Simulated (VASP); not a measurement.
# Fe (P4/nmm) in VASP: further runs

The runs below take Fe through single point, with PBE.

Everything below comes from runs of VASP 6.6.1. Logs are shortened: lines on timing, memory, paths and dates and some standing lists are left out, and cuts for length are marked.

## Step 1: The cell of the first run

It takes space group P4/nmm (No. 129, tetragonal). The conventional cell has a = 2.866 Å, b = 2.866 Å, c = 2.866 Å, α = 90.00°, β = 90.00°, γ = 90.00°. Within 3.2 Å of Fe (site symmetry 4mm) lie 14 Fe at 2.46 to 2.87 Å.

## Step 2: Single point, PBE, non-collinear spin, typed start

File INCAR:

```
SYSTEM = Fe
PREC     = Accurate       ! precision mode
ENCUT    = 600            ! plane-wave cutoff, eV
EDIFF    = 1E-6           ! SCF threshold, eV
ISMEAR   = -1             ! smearing method
SIGMA    = 0.27211386245988 ! smearing width, eV
LREAL    = .False.        ! projectors in reciprocal space
LASPH    = .True.         ! aspherical terms in the spheres
NELM     = 200            ! most SCF steps
ALGO     = Normal         ! electronic algorithm
ISIF     = 2              ! what is computed and relaxed
LWAVE    = .False.        ! write WAVECAR
LCHARG   = .False.        ! write CHGCAR
LNONCOLLINEAR= .True.         ! non-collinear magnetism
MAGMOM   = -0.743 0 1.857 1.487 0 1.338 ! initial moments
LORBIT   = 11             ! projections on sites
LMAXMIX  = 4              ! l up to which the mixer works
GGA      = PE             ! functional
NBANDS   = 28             ! bands
GGA_COMPAT= .False.
```

File KPOINTS:

```
regular mesh
0
Gamma
  2 2 2
  0 0 0
```

File POSCAR:

```
Fe
1.0
    2.8660000000      0.0000000000      0.0000000000
    0.0000000000      2.8660000000      0.0000000000
    0.0000000000      0.0000000000      2.8660000000
Fe
2
Direct
    0.0034891835      0.0000000000      0.0000000000
    0.5200000000      0.5000000000      0.5000000000
```

Potentials or basis: VASP PAW PBE potentials, release 64 (Fe).

Command:

```
$ cat potpaw_PBE.64/Fe/POTCAR > POTCAR
$ mpirun -np 1 vasp_ncl > vasp.out
```

OUTCAR:

```text
SYSTEM = Fe
   PREC = Accurate
   ENCUT = 600
   EDIFF = 1E-6
   ISMEAR = -1
   LREAL = .False.
   LASPH = .True.
   NELM = 200
   ISIF = 2
   LNONCOLLINEAR = .True.
   LORBIT = 11
   GGA = PE

 ion  position               nearest neighbor table
   1  0.003  0.000  0.000-   2 2.46   2 2.46   2 2.46   2 2.46   2 2.51   2 2.51   2 2.51   2 2.51

   2  0.520  0.500  0.500-   1 2.46   1 2.46   1 2.46   1 2.46   1 2.51   1 2.51   1 2.51   1 2.51

  LATTYP: Found a simple cubic cell.
 ALAT       =     2.8660000000

  Lattice vectors:

 A1 = (   2.8660000000,   0.0000000000,   0.0000000000)
 A2 = (   0.0000000000,   2.8660000000,   0.0000000000)
 A3 = (   0.0000000000,   0.0000000000,   2.8660000000)

Analysis of symmetry for initial positions (statically):
=====================================================================
 Subroutine PRICEL returns:
 Original cell was already a primitive cell.

 Routine SETGRP: Setting up the symmetry group for a
 simple cubic supercell.

 Subroutine GETGRP returns: Found 16 space group operations
 (whereof  8 operations were pure point group operations)
 out of a pool of 48 trial point group operations.

The static configuration has the point symmetry C_4v.
 The point group associated with its full space group is D_4h.

Analysis of symmetry for dynamics (positions and initial velocities):
=====================================================================
 Subroutine PRICEL returns:
 Original cell was already a primitive cell.

 Routine SETGRP: Setting up the symmetry group for a
 simple cubic supercell.

 Subroutine GETGRP returns: Found 16 space group operations
 (whereof  8 operations were pure point group operations)
 out of a pool of 48 trial point group operations.

The dynamic configuration has the point symmetry C_4v.
 The point group associated with its full space group is D_4h.

Analysis of structural, dynamic, and magnetic symmetry:
=====================================================================
 Subroutine PRICEL returns:
 Original cell was already a primitive cell.

 Routine SETGRP: Setting up the symmetry group for a
 simple cubic supercell.

 Subroutine GETGRP returns: Found  1 space group operations
 (whereof  1 operations were pure point group operations)
 out of a pool of 48 trial point group operations.

The overall configuration has the point symmetry C_1 .

 Subroutine INISYM returns: Found  1 space group operations
 (whereof  1 operations are pure point group operations),
 and found     1 'primitive' translations

----------------------------------------------------------------------------------------

                                     Primitive cell

  volume of cell :      23.5412

  direct lattice vectors                    reciprocal lattice vectors
     2.866000000  0.000000000  0.000000000     0.348918353  0.000000000  0.000000000
     0.000000000  2.866000000  0.000000000     0.000000000  0.348918353  0.000000000
     0.000000000  0.000000000  2.866000000     0.000000000  0.000000000  0.348918353

  length of vectors
     2.866000000  2.866000000  2.866000000     0.348918353  0.348918353  0.348918353

  position of ions in fractional coordinates (direct lattice)
     0.003489184  0.000000000  0.000000000
     0.520000000  0.500000000  0.500000000

  ion indices of the primitive-cell ions
   primitive index   ion index
                 1           1
                 2           2

----------------------------------------------------------------------------------------

 KPOINTS: regular mesh

Automatic generation of k-mesh.
 Grid dimensions read from file:
 generate k-points for:    2    2    2

 Generating k-lattice:

  Cartesian coordinates                     Fractional coordinates (reciprocal lattice)
     0.174459177  0.000000000  0.000000000     0.500000000  0.000000000  0.000000000
     0.000000000  0.174459177  0.000000000     0.000000000  0.500000000  0.000000000
     0.000000000  0.000000000  0.174459177     0.000000000  0.000000000  0.500000000

  Length of vectors
     0.174459177  0.174459177  0.174459177

  Shift w.r.t. Gamma in fractional coordinates (k-lattice)
     0.000000000  0.000000000  0.000000000

 Subroutine IBZKPT returns following result:
 ===========================================

 Found      8 irreducible k-points:

 Following reciprocal coordinates:
            Coordinates               Weight
  0.000000  0.000000  0.000000      1.000000
  0.500000  0.000000  0.000000      1.000000
  0.000000  0.500000  0.000000      1.000000
  0.000000  0.000000  0.500000      1.000000
  0.500000  0.500000  0.000000      1.000000
  0.000000  0.500000  0.500000      1.000000
  0.500000  0.000000  0.500000      1.000000
  0.500000  0.500000  0.500000      1.000000
   k-points           NKPTS =      8   k-points in BZ     NKDIM =      8   number of bands    NBANDS=     28
   number of dos      NEDOS =    301   number of ions     NIONS =      2
   total plane-waves  NPLWV =  13824
   dimension x,y,z NGX =    24 NGY =   24 NGZ =   24
   dimension x,y,z NGXF=    48 NGYF=   48 NGZF=   48
   ions per type =               2
   NGX,Y,Z   is equivalent  to a cutoff of  13.92, 13.92, 13.92 a.u.
   NGXF,Y,Z  is equivalent  to a cutoff of  27.84, 27.84, 27.84 a.u.
 SYSTEM =  Fe
   PREC   = accura    normal or accurate (medium, high low for compatibility)
   ISTART =      0    job   : 0-new  1-cont  2-samecut
   ICHARG =      2    charge: 1-file 2-atom 10-const
   ISPIN  =      1    spin polarized calculation?
   LNONCOLLINEAR =      T non collinear calculations
   LSORBIT =      F    spin-orbit coupling
   LASPH  =      T    aspherical Exc in radial PAW
   ENCUT  =  600.0 eV  44.10 Ry    6.64 a.u.   5.72  5.72  5.72*2*pi/ulx,y,z
   NELM   =    200;   NELMIN=  2; NELMDL= -5     # of ELM steps
   EDIFF  = 0.1E-05   stopping-criterion for ELM
   LREAL  =      F    real-space projection
   EDIFFG = 0.1E-04   stopping-criterion for IOM
   NSW    =      0    number of steps for IOM
   IBRION =     -1    ionic relax: 0-MD 1-quasi-New 2-CG
   NFREE  =      0    steps in history (QN), initial steepest desc. (CG)
   ISIF   =      2    stress and relaxation
   ISYM   =      2    0-nonsym 1-usesym 2-fastsym
   POTIM  = 0.5000    time-step for ionic-motion
   TEBEG  =    0.0;   TEEND  =   0.0 temperature during run
   PSTRESS=    0.0 pullay stress
   NELECT =      16.0000    total number of electrons
   NUPDOWN=      -1.0000    fix difference up-down
   EMIN   =  10.00;   EMAX   =-10.00  energy-range for DOS
   EFERMI =   0.00;   METHOD = LEGACY
   ISMEAR =    -1;   SIGMA  =   0.27  broadening in eV -4-tet -1-fermi 0-gaus
   EFERMI_NEDOS =   21; number of points for ismear=-14 and -15
   IALGO  =     38    algorithm
   IMIX   =      4    mixing-type and parameters
     AMIX     =   0.40;   BMIX     =  1.00
     AMIX_MAG =   1.60;   BMIX_MAG =  1.00
  volume/ion in A,a.u.               =      11.77        79.43
  Fermi-wavevector in a.u.,A,eV,Ry     =   1.439368  2.720012 28.188298  2.071781
  Thomas-Fermi vector in A             =   2.558232
   LORBIT       =     11    0 simple, 1 ext, 2 COOP (PROOUT), +10 PAW based schemes
   GGA     = PE    functional components
   LHFCALC =     F    Hartree Fock is set to
   AEXX    =    0.0000 exact exchange contribution
   IVDW    =     0    specifies the selected vdW correction
   LEPSILON=     F    determine dielectric tensor
   LRPA    =     F    only Hartree local field effects (RPA)
  energy-cutoff  :      600.00
  volume of cell :       23.54
 maximum number of plane-waves:      1680
 NGX is ok and might be reduce to    24

 number of electron      15.9999993 magnetization       0.8469705      0.0000036      3.6521368

 number of electron      15.9999993 magnetization       0.9449977     -0.0009049      4.0571317

 Free energy of the ion-electron system (eV)
  ---------------------------------------------------
  ext. energy  EPLUGINS =         0.00000000
  ---------------------------------------------------
  free energy    TOTEN  =       -14.97438358 eV

  energy without entropy =      -14.00086841  energy(sigma->0) =      -14.48762600

 E-fermi :   5.9030     XC(G=0): -12.9047

 val. band max:        5.8337478949   @ k =   0.5000   0.0000   0.0000
 cond. band min:       6.0896118737   @ k =   0.0000   0.0000   0.0000
 fundamental gap:      0.2558639788
 Fermi energy:         5.9030425194

 k-point     1 :       0.0000    0.0000    0.0000
  band No.  band energies     occupation
      1      -2.9386      1.00000
      2      -2.3983      1.00000
      3       0.9271      1.00000
      4       0.9360      1.00000
      5       2.5978      0.99999
      6       2.6048      0.99999
[... 20 lines left out ...]
     27      15.5997      0.00000
     28      15.6242      0.00000
[... 187 lines left out ...]
 k-point     8 :       0.5000    0.5000    0.5000
  band No.  band energies     occupation
      1       2.4245      1.00000
      2       2.4245      1.00000
      3       2.4485      1.00000
      4       2.4485      1.00000
      5       2.4659      1.00000
      6       2.4659      1.00000
[... 20 lines left out ...]
     27      14.6889      0.00000
     28      14.6889      0.00000

------------------------ aborting loop because EDIFF is reached ----------------------------------------

  FORCE on cell =-STRESS in cart. coord.  units (eV):
  Direction    XX          YY          ZZ          XY          YZ          ZX
  --------------------------------------------------------------------------------------
  -------------------------------------------------------------------------------------
  Total        1.2837198      1.3513032      1.3510294     -0.0000000     -0.0000000      0.0000000
  in kB       87.3679748     91.9675954     91.9489586     -0.0000007     -0.0000028      0.0000018
  external PRESSURE =      90.4281762 kB  Pullay stress =       0.0000000 kB

 VOLUME and BASIS-vectors are now :
 -----------------------------------------------------------------------------
  energy-cutoff  :      600.00
  volume of cell :       23.54
      direct lattice vectors                 reciprocal lattice vectors
     2.866000000  0.000000000  0.000000000     0.348918353  0.000000000  0.000000000
     0.000000000  2.866000000  0.000000000     0.000000000  0.348918353  0.000000000
     0.000000000  0.000000000  2.866000000     0.000000000  0.000000000  0.348918353

 POSITION                                       TOTAL-FORCE (eV/Angst)
 -----------------------------------------------------------------------------------
      0.01000      0.00000      0.00000         0.165235     -0.000000     -0.000002
      1.49032      1.43300      1.43300        -0.165235      0.000000      0.000002
 -----------------------------------------------------------------------------------
    total drift:                                0.000155      0.000000      0.000000

  FREE ENERGIE OF THE ION-ELECTRON SYSTEM (eV)
  ---------------------------------------------------
  free  energy   TOTEN  =       -14.9743835777 eV

  energy  without entropy=      -14.0008684124  energy(sigma->0) =      -14.48762600

 total charge

# of ion       s       p       d       tot
------------------------------------------
    1        0.471   0.511   6.233   7.215
    2        0.471   0.511   6.233   7.215
--------------------------------------------------
tot          0.943   1.021  12.466  14.430

 magnetization (x)

# of ion       s       p       d       tot
------------------------------------------
    1       -0.014   0.011  -0.569  -0.571
    2        0.018   0.035   1.431   1.483
--------------------------------------------------
tot          0.004   0.046   0.861   0.912

 magnetization (y)

# of ion       s       p       d       tot
------------------------------------------
    1       -0.000  -0.000  -0.000  -0.000
    2       -0.000  -0.000  -0.000  -0.000
--------------------------------------------------
tot         -0.000  -0.000  -0.001  -0.001

 magnetization (z)

# of ion       s       p       d       tot
------------------------------------------
    1        0.012   0.102   2.082   2.196
    2        0.005   0.096   1.616   1.718
--------------------------------------------------
tot          0.017   0.198   3.699   3.914
```

Run time: 25 s. Hardware: 1 thread of Intel Xeon 8481C, shared host; peak memory 0.19 GiB.

Results:

| Item | Value |
| --- | --- |
| Free energy | -14.9744 eV |
| Pressure | 9.0 GPa |
| Largest force | 0.165 eV/Å |
| Band gap on the k mesh | zero (bands 16 and 17 overlap by 0.61 eV) |
| Net moment | 4.17 μB per cell |
| Valence electrons inside the program's atomic spheres | Fe 7.21 |

Forces on the atoms (eV/Å):
```
Fe   0.165  0.000  0.000
Fe  -0.165  0.000  0.000
```

Stress tensor (GPa, compression positive):
```
8.74 0.00 0.00
0.00 9.20 0.00
0.00 0.00 9.19
```

Levels at points of the mesh, in eV from the Fermi level:
```
           k point  band 13  band 14  band 15  band 16  band 17  band 18
(0.00, 0.00, 0.00)    -0.98    -0.98     0.19     0.19     0.20     1.22
(0.50, 0.00, 0.00)    -1.09    -0.78    -0.29    -0.29    -0.29    -0.28
(0.00, 0.50, 0.00)    -0.97    -0.97    -0.30    -0.30    -0.25    -0.25
(0.00, 0.00, 0.50)    -0.97    -0.97    -0.30    -0.30    -0.25    -0.25
(0.50, 0.50, 0.00)    -0.09    -0.09     0.32     0.32     0.40     0.40
(0.00, 0.50, 0.50)    -0.10    -0.10     0.30     0.30     0.41     0.41
(0.50, 0.00, 0.50)    -0.09    -0.09     0.32     0.32     0.40     0.40
(0.50, 0.50, 0.50)    -1.14    -1.14    -1.14    -1.14     1.63     1.63
```

Moments on the atoms (μB; x, y, z):
```
Fe  -0.57  0.00  2.20
Fe   1.48  0.00  1.72
```

Caveat: the k points lie up to 1.10 Å⁻¹ apart, too coarse for converged energies and pressures of a metal; so wide a smearing shifts energies and pressures.

## Step 3: Single point, PBE, non-collinear spin, typed start

File INCAR:

```
SYSTEM = Fe
PREC = Accurate
ENCUT = 600
EDIFF = 1E-6
ISMEAR = -1
SIGMA = 0.27211386245988
LREAL = .FALSE.
LASPH = .TRUE.
NELM = 200
ALGO = Normal
ISIF = 2
LWAVE = .FALSE.
LCHARG = .FALSE.
LNONCOLLINEAR = .TRUE.
MAGMOM = 0 0 2 0.347 0 1.97
LORBIT = 11
LMAXMIX = 4
GGA = PE
NBANDS = 28
GGA_COMPAT = .FALSE.
```

File KPOINTS:

```
regular mesh
0
G
  2 2 2
  0 0 0
```

POSCAR is that of step 2.

Potentials or basis: VASP PAW PBE potentials, release 64 (Fe).

Command:

```
$ cat potpaw_PBE.64/Fe/POTCAR > POTCAR
$ mpirun -np 1 vasp_ncl > vasp.out
```

OUTCAR:

```text
SYSTEM = Fe
   PREC = Accurate
   ENCUT = 600
   EDIFF = 1E-6
   ISMEAR = -1
   LREAL = .FALSE.
   LASPH = .TRUE.
   NELM = 200
   ISIF = 2
   LNONCOLLINEAR = .TRUE.
   LORBIT = 11
   GGA = PE

 ion  position               nearest neighbor table
   1  0.003  0.000  0.000-   2 2.46   2 2.46   2 2.46   2 2.46   2 2.51   2 2.51   2 2.51   2 2.51

   2  0.520  0.500  0.500-   1 2.46   1 2.46   1 2.46   1 2.46   1 2.51   1 2.51   1 2.51   1 2.51

  LATTYP: Found a simple cubic cell.
 ALAT       =     2.8660000000

  Lattice vectors:

 A1 = (   2.8660000000,   0.0000000000,   0.0000000000)
 A2 = (   0.0000000000,   2.8660000000,   0.0000000000)
 A3 = (   0.0000000000,   0.0000000000,   2.8660000000)

Analysis of symmetry for initial positions (statically):
=====================================================================
[... 451 lines left out ...]
    total drift:                                0.000157     -0.000014      0.000006

  FREE ENERGIE OF THE ION-ELECTRON SYSTEM (eV)
  ---------------------------------------------------
  free  energy   TOTEN  =       -14.9779180040 eV

  energy  without entropy=      -13.9676150659  energy(sigma->0) =      -14.47276653

 total charge

# of ion       s       p       d       tot
------------------------------------------
    1        0.469   0.504   6.246   7.219
    2        0.469   0.504   6.245   7.219
--------------------------------------------------
tot          0.939   1.008  12.491  14.437

 magnetization (x)

# of ion       s       p       d       tot
------------------------------------------
    1       -0.002   0.008  -0.023  -0.018
    2        0.004   0.012   0.390   0.406
--------------------------------------------------
tot          0.001   0.020   0.366   0.388

 magnetization (y)

# of ion       s       p       d       tot
------------------------------------------
    1        0.000   0.000   0.001   0.001
    2       -0.000  -0.000  -0.002  -0.002
--------------------------------------------------
tot          0.000  -0.000  -0.001  -0.001

 magnetization (z)

# of ion       s       p       d       tot
------------------------------------------
    1        0.008   0.115   2.120   2.243
    2        0.008   0.115   2.083   2.206
--------------------------------------------------
tot          0.016   0.230   4.203   4.450
```

OSZICAR:

```text
N       E                     dE             d eps       ncg     rms          rms(c)
DAV:   1     0.116853438362E+03    0.11685E+03   -0.73054E+03   464   0.163E+03
DAV:   2    -0.115009848246E+02   -0.12835E+03   -0.11987E+03   448   0.315E+02
[... 11 lines left out ...]
DAV:  14    -0.149778861998E+02   -0.56054E-04   -0.44078E-04   564   0.268E-01    0.576E-02
DAV:  15    -0.149779068556E+02   -0.20656E-04   -0.43255E-05   572   0.958E-02    0.394E-02
DAV:  16    -0.149779207895E+02   -0.13934E-04   -0.70020E-05   772   0.182E-01    0.391E-02
DAV:  17    -0.149779198202E+02    0.96934E-06   -0.15856E-05   708   0.797E-02    0.388E-02
DAV:  18    -0.149779179113E+02    0.19089E-05   -0.12709E-05   528   0.931E-02    0.386E-02
DAV:  19    -0.149779180040E+02   -0.92735E-07   -0.48521E-07   272   0.120E-02
   1 F= -.14977918E+02 E0= -.14472767E+02  d E =-.101030E+01  mag=     0.4024    -0.0007     4.6190
```

Wall time 17 s (1 thread of Intel Xeon 8481C, shared host); peak memory 0.19 GiB.

What came out:

```yaml
Free_energy: -14.9779 eV
Pressure: 8.8 GPa
Largest_force: 0.108 eV/Å
Band_gap_on_the_k_mesh: zero (bands 16 and 17 overlap by 0.45 eV)
Net_moment: 4.64 μB per cell
Valence_electrons_inside_the_program's_atomic_spheres: Fe 7.22
```

Forces in eV/Å, atoms in the order of the input:
```
Fe   0.108  0.000  0.000
Fe  -0.108  0.000  0.000
```

Moments on the atoms (μB; x, y, z):
```
Fe  -0.02  0.00  2.24
Fe   0.41  0.00  2.21
```

Caveat: the k points lie up to 1.10 Å⁻¹ apart, too coarse for converged energies, forces and pressures; so wide a smearing shifts energies and pressures.

The gap in the log of VASP goes by the Fermi energy; the results here count the filled bands.